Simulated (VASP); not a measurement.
Si96C97 (a cell with a defect), 193 atoms in the cell. The cell holds a defect, 193 atoms: a = 12.312 Å, b = 15.994 Å, c = 10.076 Å, α = 90.00°, β = 90.00°, γ = 90.00°. 

* Program: VASP 6.6.1
* Task: single point
* Functional: PBEsol
* Potentials or basis: VASP PAW PBE potentials, release 64 (Si, C)
* Cutoff: 520 eV
* k mesh: 1 × 1 × 1, shifted
* Occupations: fermi-dirac, width 0.05 eV
* Spin: no spin polarisation
* Dipole correction: no
* Further INCAR settings: LREAL = Auto; ALGO = Normal; EDIFF = 1e-06; NBANDS = 488; ISYM = 0

Potentials or basis: VASP PAW PBE potentials, release 64 (Si, C).

The run is started by

```console
$ cat potpaw_PBE.64/Si/POTCAR potpaw_PBE.64/C/POTCAR > POTCAR
$ mpirun -np 1 vasp_std > vasp.out
```

Hardware: 1 × NVIDIA H100 80GB with 1 thread of AMD EPYC 7R13 Processor (Zen 3), on a shared host.

**Question.** How long does it take, and how much memory?

**Answer.** It took 7.6 min on 1 × NVIDIA H100 80GB with 1 thread of AMD EPYC 7R13 Processor (Zen 3) (shared host), peak memory 3.6 GiB. Counts: scf iterations 16, k points 4.
